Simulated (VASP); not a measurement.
Runs of VASP 6.6.1 on Mg. The structure is that of space group I4_1/amd (No. 141), or close to it. The cells are those of the table. 

```tsv
cell	gap on the mesh (eV)	pressure (GPa)
a = 3.633 Å, angles 97.3, 97.3, 138.2°, 2 atoms	none	40.3
a = 3.839 Å, angles 97.2, 97.2, 138.6°, 2 atoms	none	21.1
a = 4.199 Å, angles 97.0, 97.0, 139.3°, 2 atoms	none	(b)
a = 4.026 Å, angles 97.1, 97.1, 138.9°, 2 atoms	none	10.4
a = 3.277 Å, angles 97.5, 97.5, 137.6°, 2 atoms	none	109.3
a = 3.452 Å, angles 97.4, 97.4, 137.9°, 2 atoms	none	(a)
```

Alike in all rows: task single point; level PBE; potentials or basis VASP PAW PBE potentials, release 64 (Mg); no spin polarisation; k mesh 16 × 16 × 16; cutoff (eV) 520; smearing fermi-dirac 0.05 eV.

Task: Fill in the values left out.

Result: (a) 67.9; (b) 4.2.

Caveats: the cell stands under pressure.

A gap of «none» marks levels without a gap at the run's occupations.

Cost: 6 timed runs behind this (PBE single point; inputs of 2 atoms) took 30 s to 2.2 min of wall time each (median 1.7 min), on one MPI rank of Intel Xeon Platinum 8488C (Sapphire Rapids). Launch command: `mpirun -np 1 vasp_std > vasp.out`. The hosts were shared with other jobs, which can slow a run.
